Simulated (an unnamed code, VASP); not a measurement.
# One calculation of Si, two programs

The input INCAR:

```
PREC = Accurate
ENCUT = 520
EDIFF = 1E-7
ISMEAR = 0
SIGMA = 0.03
LREAL = F
LASPH = T
NELM = 100
ALGO = Normal
ISIF = 2
LWAVE = F
LCHARG = F
GGA = PS
NBANDS = 16
```

The input KPOINTS:

```
regular mesh
0
Gamma
  10 10 10
```

POSCAR

```
Si
1.0
   -3.5658703553      3.5658703553      1.9186812134
    3.5658703553     -3.5658703553      1.9186812134
    3.4107241816      3.4107241816     -1.9186812134
Si
4
Direct
    0.1787304307      0.1787304307      0.3574608614
    0.8212695693      0.8212695693      0.6425391386
    0.1787304307      0.8212695693      0.0000000000
    0.8212695693      0.1787304307      0.0000000000
```

Input for the unnamed code:

```yaml
crystal:
  lattice:
    - [-3.5658703553, 3.5658703553, 1.9186812134]
    - [3.5658703553, -3.5658703553, 1.9186812134]
    - [3.4107241816, 3.4107241816, -1.9186812134]
  atoms:
    - { symbol: Si, position: [0.1787304307, 0.1787304307, 0.3574608614] }
    - { symbol: Si, position: [0.8212695693, 0.8212695693, 0.6425391386] }
    - { symbol: Si, position: [0.1787304307, 0.8212695693, 0.0] }
    - { symbol: Si, position: [0.8212695693, 0.1787304307, 0.0] }
basis:
  ecutwfc: 420
kpoints:
  mp_grid: { grid: [10, 10, 10] }
hamiltonian:
  xc: pbesol
  pseudopotentials: { kind: paw, paw: { folder: soft_1 } }
scf:
  occupations: { method: gaussian, width: 0.03 }
output:
  forces: true
  stress: true
  eigenvalues: true
  write_density: true
  write_potential: true
  elf: true
  volumetric_format: npy
```

Change from the starting cell: engineering shear strain xy -0.0467, equal normal strain along x and y +0.0500.

Alike in both runs: task single point; functional PBEsol; k mesh 10 × 10 × 10; occupations gaussian, width 0.03 eV; no spin polarisation.

|  | VASP | unnamed code |
| --- | --- | --- |
| version | VASP 6.6.1 | unnamed code |
| potentials or method | VASP PAW PBE potentials, release 64 (Si) | scalar-relativistic, plane waves, PAW |
| plane-wave cutoff (eV) | 520 | 420 |
| valence electrons in the cell | 16 | 16 |

|  | VASP | unnamed code | unnamed code less VASP |
| --- | --- | --- | --- |
| pressure (GPa) | -6.5 | -6.6 | -0.08 |
| traceless stress, the component that is largest in VASP (GPa) | 4.43 | 4.41 | -0.020 |
| rms of the force components (eV/Å) | 0.273 | 0.272 | -0.0006 |

VASP's potentials were made for PBE, not for PBEsol, and the unnamed code warns of the same on its side. Atom by atom the forces differ by 0.001 eV/Å (rms over components). With one functional, cell and mesh, what is left measures potentials, basis and numerics.

How long it took:

- unnamed code: 13 s of wall time on 1 thread of an Intel Xeon Platinum 8375C (Ice Lake), started by `dft run input.yaml --threads 1 --pin off --max-ram 2048MiB --backend cpu --events-out ev --progress --plain --runs-dir out`.

Each run was timed once on a shared host, so it is rough. A time includes anything else that the run computed. The unnamed code was a development build. These times show the scale of the cost.
